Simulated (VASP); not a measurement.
**ZnSnO3: band structure with SCAN**

The system is ZnSnO3.

```
CELL_PARAMETERS angstrom
2.67545 1.54467 4.74148
-2.67545 1.54467 4.74148
0.00000 -3.08934 4.74148
ATOMIC_POSITIONS crystal
Sn 0.50184 0.50184 0.50184
Sn 0.00184 0.00184 0.00184
Zn 0.78407 0.78407 0.78407
Zn 0.28407 0.28407 0.28407
O 0.39277 0.10711 0.71281
O 0.71281 0.39277 0.10711
O 0.10711 0.71281 0.39277
O 0.21281 0.60711 0.89277
O 0.60711 0.89277 0.21281
O 0.89277 0.21281 0.60711
```

```json
{
 "Program": "VASP 6.6.1",
 "Task": "band structure",
 "Functional": "SCAN",
 "Potentials or basis": "VASP PAW PBE potentials, release 64 (Sn_d, Zn, O)",
 "Cutoff": "460 eV",
 "k mesh": "4 × 4 × 4",
 "Occupations": "gaussian, width 0.03 eV",
 "Spin": "no spin polarisation",
 "Tolerance level": "standard",
 "Purpose": "bands",
 "Route": "KPOINTS_OPT",
 "Further INCAR settings": "ALGO = Normal; EDIFF = 1e-06; NBANDS = 64"
}
```

- Pressure: -9.0 GPa
- Largest force: 0.115 eV/Å
- Band gap on the k mesh: 1.55 eV
- Band gap along the path: 1.55 eV

Forces in eV/Å, atoms in the order of the input:
```
Sn   0.000  0.000 -0.115
Sn   0.000  0.000 -0.115
Zn   0.000  0.000  0.018
Zn   0.000  0.000  0.018
O   -0.037 -0.040  0.032
O    0.053 -0.012  0.032
O   -0.016  0.052  0.032
O    0.016  0.052  0.032
O    0.037 -0.040  0.032
O   -0.053 -0.012  0.032
```

Stress tensor (GPa, compression positive):
```
-9.44  0.00  0.00
 0.00 -9.44  0.00
 0.00  0.00 -8.24
```

Levels at the corners of the path, in eV from the valence-band top:
```tsv
point	band 40	band 41	band 42	band 43	band 44	band 45	band 46	band 47	band 48	band 49
Γ	-0.53	-0.53	-0.53	0.00	0.00	1.55	6.17	6.61	8.02	8.96
L	-1.12	-0.71	-0.71	-0.23	-0.23	4.85	4.85	6.78	6.78	9.10
L	-1.12	-0.71	-0.71	-0.23	-0.23	4.85	4.85	6.78	6.78	9.10
B1	-1.05	-0.62	-0.62	-0.24	-0.24	5.34	5.34	7.02	7.02	8.27
B	-1.05	-0.62	-0.62	-0.24	-0.24	5.34	5.34	7.02	7.02	8.27
Z	-1.46	-0.27	-0.27	-0.27	-0.27	4.65	4.65	7.57	7.57	9.05
Z	-1.46	-0.27	-0.27	-0.27	-0.27	4.65	4.65	7.57	7.57	9.05
Γ	-0.53	-0.53	-0.53	0.00	0.00	1.55	6.17	6.61	8.02	8.96
Γ	-0.53	-0.53	-0.53	0.00	0.00	1.55	6.17	6.61	8.02	8.96
X	-0.88	-0.73	-0.61	-0.21	-0.19	5.09	5.37	6.85	7.16	8.16
Q	-0.88	-0.73	-0.61	-0.21	-0.19	5.09	5.37	6.85	7.16	8.16
F	-1.12	-0.84	-0.67	-0.23	-0.16	4.95	6.24	6.58	7.83	7.90
F	-1.12	-0.84	-0.67	-0.23	-0.16	4.95	6.24	6.58	7.83	7.90
P1	-0.98	-0.88	-0.53	-0.30	-0.27	5.18	5.66	6.89	7.48	7.71
P1	-0.98	-0.88	-0.53	-0.30	-0.27	5.18	5.66	6.89	7.48	7.71
Z	-1.46	-0.27	-0.27	-0.27	-0.27	4.65	4.65	7.57	7.57	9.05
L	-1.12	-0.71	-0.71	-0.23	-0.23	4.85	4.85	6.78	6.78	9.10
P	-0.98	-0.88	-0.53	-0.30	-0.27	5.18	5.66	6.89	7.48	7.71
```

Run time: 5.8 min on 8 MPI ranks on Intel(R) Xeon(R) Platinum 8488C (Sapphire Rapids) (shared host), peak memory 0.38 GiB a rank.

Caveat: the cutoff is under 1.25 times the usual one of these potentials, so pressure, stress and relaxed cells hold a basis-set (Pulay) error; the cell stands under tension; the PAW data sets were made with another functional, which shifts forces and pressure a little; spin-orbit coupling is left out, which moves the levels of the heavy elements.
